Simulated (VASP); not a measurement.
# ScSi3C4 (P-43m) in VASP: further runs

ScSi3C4 is run at these levels: PBE; tasks: single point.

All numbers are computed with VASP 6.6.1; they aren't measurements. Logs are shortened: lines on timing, memory, paths and dates and some standing lists are left out, and cuts for length are marked.

**1. The cell of the first run**

It takes space group P-43m (No. 215, cubic). The conventional cell has a = 4.546 Å, b = 4.546 Å, c = 4.546 Å, α = 90.00°, β = 90.00°, γ = 90.00°. Sc (site symmetry -43m) has 4 C at 2.13 Å within 2.8 Å. Si (site symmetry -42m) has 4 C at 1.92 Å within 2.5 Å. Within 2.5 Å of C (site symmetry 3m) lie 3 Si at 1.92 Å and 1 Sc at 2.13 Å.

The cell was generated, and may not be a known phase.

**2. Single point, PBE**

File INCAR:

```
SYSTEM = ScSi3C4
PREC = Accurate
ENCUT = 520
EDIFF = 1E-7
ISMEAR = 0
SIGMA = 0.1
LREAL = .FALSE.
LASPH = .TRUE.
NELM = 60
ALGO = Normal
ISIF = 2
LWAVE = .FALSE.
LCHARG = .FALSE.
GGA = PE
NBANDS = 30
```

File KPOINTS:

```
Automatic mesh
0
G
  4 4 4
  0 0 0
```

File POSCAR:

```
ScSi3C4
1.0
    4.5455390356      0.0000000000      0.0000000000
    0.0000000000      4.5455390356      0.0000000000
    0.0000000000      0.0000000000      4.5455390356
Sc Si C
1 3 4
Direct
    0.0000000000      0.0000000000      0.0000000000
    0.0000000000      0.5000000000      0.5000000000
    0.5000000000      0.0000000000      0.5000000000
    0.5000000000      0.5000000000      0.0000000000
    0.2709146503      0.2709146503      0.2709146503
    0.7290853497      0.7290853497      0.2709146503
    0.2709146503      0.7290853497      0.7290853497
    0.7290853497      0.2709146503      0.7290853497
```

Potentials or basis: VASP PAW PBE potentials, release 64 (Sc_sv, Si, C).

Run with:

```console
$ cat potpaw_PBE.64/Sc_sv/POTCAR potpaw_PBE.64/Si/POTCAR potpaw_PBE.64/C/POTCAR > POTCAR
$ mpirun -np 1 vasp_std > vasp.out
```

OUTCAR:

```text
SYSTEM = ScSi3C4
   PREC = Accurate
   ENCUT = 520
   EDIFF = 1E-7
   ISMEAR = 0
   LREAL = .FALSE.
   LASPH = .TRUE.
   NELM = 60
   ISIF = 2
   GGA = PE

 ion  position               nearest neighbor table
   1  0.000  0.000  0.000-   5 2.13   6 2.13   7 2.13   8 2.13   3 3.21   4 3.21   2 3.21   2 3.21
                             3 3.21   2 3.21   4 3.21   2 3.21   3 3.21   4 3.21   3 3.21   4 3.21
   2  0.000  0.500  0.500-   5 1.92   6 1.92   7 1.92   8 1.92   1 3.21   1 3.21   1 3.21   1 3.21

   3  0.500  0.000  0.500-   5 1.92   6 1.92   7 1.92   8 1.92   1 3.21   1 3.21   1 3.21   1 3.21

   4  0.500  0.500  0.000-   5 1.92   6 1.92   7 1.92   8 1.92   1 3.21   1 3.21   1 3.21   1 3.21

   5  0.271  0.271  0.271-   4 1.92   3 1.92   2 1.92   1 2.13
   6  0.729  0.729  0.271-   4 1.92   3 1.92   2 1.92   1 2.13
   7  0.271  0.729  0.729-   4 1.92   3 1.92   2 1.92   1 2.13
   8  0.729  0.271  0.729-   4 1.92   3 1.92   2 1.92   1 2.13

  LATTYP: Found a simple cubic cell.
 ALAT       =     4.5455390356

  Lattice vectors:

 A1 = (   4.5455390356,   0.0000000000,   0.0000000000)
 A2 = (   0.0000000000,   4.5455390356,   0.0000000000)
 A3 = (   0.0000000000,   0.0000000000,   4.5455390356)

Analysis of symmetry for initial positions (statically):
=====================================================================
 Subroutine PRICEL returns:
 Original cell was already a primitive cell.

 Routine SETGRP: Setting up the symmetry group for a
 simple cubic supercell.

 Subroutine GETGRP returns: Found 24 space group operations
 (whereof 24 operations were pure point group operations)
 out of a pool of 48 trial point group operations.

The static configuration has the point symmetry T_d .

Analysis of symmetry for dynamics (positions and initial velocities):
=====================================================================
 Subroutine PRICEL returns:
 Original cell was already a primitive cell.

 Routine SETGRP: Setting up the symmetry group for a
 simple cubic supercell.

 Subroutine GETGRP returns: Found 24 space group operations
 (whereof 24 operations were pure point group operations)
 out of a pool of 48 trial point group operations.

The dynamic configuration has the point symmetry T_d .

 Subroutine INISYM returns: Found 24 space group operations
 (whereof 24 operations are pure point group operations),
 and found     1 'primitive' translations

[... 97 lines left out ...]
   ISIF   =      2    stress and relaxation
   ISYM   =      2    0-nonsym 1-usesym 2-fastsym
   POTIM  = 0.5000    time-step for ionic-motion
   TEBEG  =    0.0;   TEEND  =   0.0 temperature during run
   PSTRESS=    0.0 pullay stress
   NELECT =      39.0000    total number of electrons
   NUPDOWN=      -1.0000    fix difference up-down
   EMIN   =  10.00;   EMAX   =-10.00  energy-range for DOS
   EFERMI =   0.00;   METHOD = LEGACY
   ISMEAR =     0;   SIGMA  =   0.10  broadening in eV -4-tet -1-fermi 0-gaus
   EFERMI_NEDOS =   21; number of points for ismear=-14 and -15
   IALGO  =     38    algorithm
   IMIX   =      4    mixing-type and parameters
     AMIX     =   0.40;   BMIX     =  1.00
     AMIX_MAG =   1.60;   BMIX_MAG =  1.00
  volume/ion in A,a.u.               =      11.74        79.23
  Fermi-wavevector in a.u.,A,eV,Ry     =   1.221362  2.308039 20.296144  1.491724
  Thomas-Fermi vector in A             =   2.356547
   LORBIT       =      0    0 simple, 1 ext, 2 COOP (PROOUT), +10 PAW based schemes
   GGA     = PE    functional components
   LHFCALC =     F    Hartree Fock is set to
   AEXX    =    0.0000 exact exchange contribution
   IVDW    =     0    specifies the selected vdW correction
   LEPSILON=     F    determine dielectric tensor
   LRPA    =     F    only Hartree local field effects (RPA)
 non-spin polarized calculation
 Gauss-broadening in eV      SIGMA  =   0.10
  energy-cutoff  :      520.00
  volume of cell :       93.92
 maximum number of plane-waves:      2560
 NGX is ok and might be reduce to    36

 number of electron      39.0000003 magnetization

 Free energy of the ion-electron system (eV)
  ---------------------------------------------------
  ext. energy  EPLUGINS =         0.00000000
  ---------------------------------------------------
  free energy    TOTEN  =       -58.33980625 eV

  energy without entropy =      -58.30464216  energy(sigma->0) =      -58.32222421

 E-fermi :   6.5154     XC(G=0): -10.9860

 val. band max:        6.4445690369   @ k =   0.5000   0.5000   0.2500
 cond. band min:       6.5315621664   @ k =   0.5000   0.2500   0.2500
 fundamental gap:      0.0869931295
 Fermi energy:         6.5154043981

 k-point     1 :       0.0000    0.0000    0.0000
  band No.  band energies     occupation
      1     -41.1418      2.00000
      2     -19.9153      2.00000
      3     -19.9153      2.00000
      4     -19.9153      2.00000
      5      -7.7386      2.00000
      6      -3.2879      2.00000
[... 319 lines left out ...]
     29      13.3247      0.00000
     30      13.3247      0.00000

------------------------ aborting loop because EDIFF is reached ----------------------------------------

  FORCE on cell =-STRESS in cart. coord.  units (eV):
  Direction    XX          YY          ZZ          XY          YZ          ZX
  --------------------------------------------------------------------------------------
  -------------------------------------------------------------------------------------
  Total        0.0254003      0.0254003      0.0254003      0.0000000      0.0000000      0.0000000
  in kB        0.4333038      0.4333038      0.4333038      0.0000000      0.0000000      0.0000000
  external PRESSURE =       0.4333038 kB  Pullay stress =       0.0000000 kB

 VOLUME and BASIS-vectors are now :
 -----------------------------------------------------------------------------
  energy-cutoff  :      520.00
  volume of cell :       93.92
      direct lattice vectors                 reciprocal lattice vectors
     4.545539036  0.000000000  0.000000000     0.219995911  0.000000000  0.000000000
     0.000000000  4.545539036  0.000000000     0.000000000  0.219995911  0.000000000
     0.000000000  0.000000000  4.545539036     0.000000000  0.000000000  0.219995911

 POSITION                                       TOTAL-FORCE (eV/Angst)
 -----------------------------------------------------------------------------------
      0.00000      0.00000      0.00000         0.000000     -0.000000      0.000000
      0.00000      2.27277      2.27277        -0.000000     -0.000000      0.000000
      2.27277      0.00000      2.27277         0.000000     -0.000000      0.000000
      2.27277      2.27277      0.00000        -0.000000     -0.000000      0.000000
      1.23145      1.23145      1.23145         0.037654      0.037654      0.037654
      3.31409      3.31409      1.23145        -0.037654     -0.037654      0.037654
      1.23145      3.31409      3.31409         0.037654     -0.037654     -0.037654
      3.31409      1.23145      3.31409        -0.037654      0.037654     -0.037654
 -----------------------------------------------------------------------------------
    total drift:                               -0.000000     -0.000000      0.000000

  FREE ENERGIE OF THE ION-ELECTRON SYSTEM (eV)
  ---------------------------------------------------
  free  energy   TOTEN  =       -58.3398062519 eV

  energy  without entropy=      -58.3046421648  energy(sigma->0) =      -58.32222421
```

stdout:

```text
POSCAR found type information on POSCAR ScSiC
 POSCAR found :  3 types and       8 ions
 scaLAPACK will be used
 LDA part: xc-table for (Slater+PW92), standard interpolation
 POSCAR, INCAR and KPOINTS ok, starting setup
 FFT: planning ... GRIDC
 FFT: planning ... GRID_SOFT
 FFT: planning ... GRID
 WAVECAR not read
 entering main loop
```

Run time: 14 s. Hardware: 1 thread of Intel Xeon 6975P-C (Granite Rapids), shared host; peak memory 0.21 GiB.

Results:

| Quantity | Value |
| --- | --- |
| Free energy | -58.3398 eV |
| Pressure | 0.0 GPa |
| Largest force | 0.065 eV/Å |
| Band gap on the k mesh | zero (an odd number of electrons rules out a gap without spin polarisation) |

Forces in eV/Å, atoms in the order of the input:
```
Sc   0.000  0.000  0.000
Si   0.000  0.000  0.000
Si   0.000  0.000  0.000
Si   0.000  0.000  0.000
C    0.038  0.038  0.038
C   -0.038 -0.038  0.038
C    0.038 -0.038 -0.038
C   -0.038  0.038 -0.038
```

Levels at points of the mesh, in eV from the Fermi level:
| k point | band 17 | band 18 | band 19 | band 20 | band 21 | band 22 | band 23 | band 24 |
| --- | --- | --- | --- | --- | --- | --- | --- | --- |
| (0.00, 0.00, 0.00) | -2.19 | -0.38 | -0.38 | -0.38 | 1.57 | 1.57 | 1.57 | 2.42 |
| (0.50, 0.00, 0.00) | -2.46 | -1.16 | 0.14 | 0.14 | 3.30 | 3.61 | 3.62 | 3.62 |
| (0.50, 0.50, 0.00) | -1.47 | -0.90 | 0.03 | 0.03 | 3.52 | 3.84 | 4.41 | 4.60 |
| (0.50, 0.50, 0.50) | -1.32 | -0.19 | -0.19 | -0.19 | 3.53 | 3.53 | 3.67 | 3.67 |

Caveat: an odd number of electrons without spin polarisation forces a metal; a magnetic or distorted state may lie lower.

**3. Single point, PBE**

This run uses another cell than the first one, of 14.85 Å³/atom.

File INCAR:

```
ALGO = Normal
EDIFF = 1E-6
ENCUT = 520
GGA = PE
ISIF = 2
ISMEAR = 0
LASPH = T
LCHARG = F
LREAL = F
LWAVE = F
NBANDS = 30
NELM = 60
PREC = Accurate
SIGMA = 0.1
```

File KPOINTS:

```
k-points
0
Gamma
  4 4 4
```

File POSCAR:

```
ScSi3C4
1.0
    4.9162843600      0.0000000000      0.0000000000
    0.0000000000      4.9162843600      0.0000000000
    0.0000000000      0.0000000000      4.9162843600
Sc Si C
1 3 4
Direct
    0.0000000000      0.0000000000      0.0000000000
    0.0000000000      0.5000000000      0.5000000000
    0.5000000000      0.0000000000      0.5000000000
    0.5000000000      0.5000000000      0.0000000000
    0.2626802000      0.2626802000      0.2626802000
    0.7373198000      0.7373198000      0.2626802000
    0.2626802000      0.7373198000      0.7373198000
    0.7373198000      0.2626802000      0.7373198000
```

Potentials or basis: VASP PAW PBE potentials, release 64 (Sc_sv, Si, C).

Run with:

```console
$ cat potpaw_PBE.64/Sc_sv/POTCAR potpaw_PBE.64/Si/POTCAR potpaw_PBE.64/C/POTCAR > POTCAR
$ mpirun -np 1 vasp_std > vasp.out
```

Run time: 17 s. Hardware: 1 thread of Intel Xeon 6975P-C (Granite Rapids), shared host; peak memory 0.25 GiB.

The run converged. Its results:

```yaml
Free_energy: -55.8375 eV
Pressure: -24.5 GPa
Largest_force: 0.955 eV/Å
Band_gap_on_the_k_mesh: zero (an odd number of electrons rules out a gap without spin polarisation)
```

Forces in eV/Å, atoms in the order of the input:
```
Sc   0.000  0.000  0.000
Si   0.000  0.000  0.000
Si   0.000  0.000  0.000
Si   0.000  0.000  0.000
C    0.551  0.551  0.551
C   -0.551 -0.551  0.551
C    0.551 -0.551 -0.551
C   -0.551  0.551 -0.551
```

Levels at points of the mesh, in eV from the Fermi level:
```
           k point  band 16  band 17  band 18  band 19  band 20  band 21  band 22  band 23  band 24  band 25
(0.00, 0.00, 0.00)    -1.56    -1.56    -0.24    -0.24    -0.24     1.84     1.84     1.84     2.12     2.12
(0.50, 0.00, 0.00)    -1.83    -1.83    -0.89     0.02     0.02     3.07     3.32     3.51     3.51     3.71
(0.50, 0.50, 0.00)    -1.31    -1.15    -0.87     0.05     0.05     3.17     3.49     3.85     3.85     3.99
(0.50, 0.50, 0.50)    -0.97    -0.97    -0.16    -0.16    -0.16     2.56     2.56     2.56     3.28     3.28
```

Caveat: the cell stands under tension; an odd number of electrons without spin polarisation forces a metal; a magnetic or distorted state may lie lower.

The gap in the log of VASP goes by the Fermi energy; the results here count the filled bands.